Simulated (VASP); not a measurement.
Input of a VASP 6.6.1 run:

The input INCAR:

```
SYSTEM = TaW30
  PREC = Accurate
  ENCUT = 400
  EDIFF = 1E-6
  ISMEAR = 1
  SIGMA = 0.1
  LREAL = Auto
  LASPH = .TRUE.
  NELM = 120
  ALGO = Normal
  ISIF = 2
  LWAVE = .FALSE.
  LCHARG = .FALSE.
  GGA = PE
  NBANDS = 236
  GGA_COMPAT = .FALSE.
```

KPOINTS

```
Automatic mesh
0
G
  1 1 1
  0 0 0
```

Contents of POSCAR:

```
TaW30
1.0
    0.0000000000      6.3684112200      6.3684112200
    6.3684112200      0.0000000000      6.3684112200
    6.3684112200      6.3684112200      0.0000000000
W Ta
30 1
Direct
   -0.0033396085     -0.0034481128     -0.0032972117
    0.1267568114      0.1265303813      0.1264829597
    0.2533544779      0.2534205855      0.2530922461
    0.0019789865      0.0016109198      0.5031743223
    0.1260195789      0.1258270662      0.6228390980
    0.2452002463      0.2450724280      0.7529695923
    0.3747989754      0.3746992645      0.8699169712
    0.0018437880      0.5031495124      0.0017816061
    0.1258202356      0.6226355150      0.1259128804
    0.2450905644      0.7523546038      0.2451723744
    0.3747886902      0.8697832644      0.3750264261
    0.0059481084      0.4982795379      0.4986240509
    0.1141901763      0.6262371983      0.6265740170
    0.2498315428      0.7477284107      0.7478757001
    0.3742329786      0.8738079731      0.8740358164
    0.5032701861      0.0016031471      0.0018724450
    0.6228310112      0.1256476651      0.1259337647
    0.7529186377      0.2449878700      0.2452133579
    0.8699743639      0.3746173759      0.3749678558
    0.4985268524      0.0058854554      0.4984923068
    0.6264094548      0.1142223664      0.6264399176
    0.7479340350      0.2493826867      0.7478464150
    0.8739466262      0.3740756395      0.8741232794
    0.4987434684      0.4983670794      0.0058514594
    0.6265580790      0.6262705661      0.1143995692
    0.7478574067      0.7476270510      0.2499511173
    0.8738945724      0.8738138615      0.3741997678
    0.6221430060      0.6219963446      0.6219641545
    0.7506913161      0.7508816304      0.7505967870
    0.8768318042      0.8767017875      0.8766757213
    0.4667789025      0.4670142830      0.4666550098
```

Potentials or basis: VASP PAW PBE potentials, release 64 (W_sv, Ta_pv).

Run with:

```console
$ cat potpaw_PBE.64/W_sv/POTCAR potpaw_PBE.64/Ta_pv/POTCAR > POTCAR
$ mpirun -np 1 vasp_gam > vasp.out
```

Predict the band gap on the k mesh.

zero (an odd number of electrons rules out a gap without spin polarisation).

Estimate the pressure.

-11.9 GPa.

Stress tensor (GPa, compression positive):
```
-11.84   0.03   0.04
  0.03 -11.92   0.04
  0.04   0.04 -11.80
```

Caveat: the k points lie up to 0.85 Å⁻¹ apart, too coarse for converged energies and pressures of a metal; spin-orbit coupling is left out, which moves the levels of the heavy elements.

Run time: the PBE single point behind this (31 atoms in its input) took 8.1 min (wall time) on one MPI rank of Intel Xeon 8259CL. The host was shared, so the time is rough.
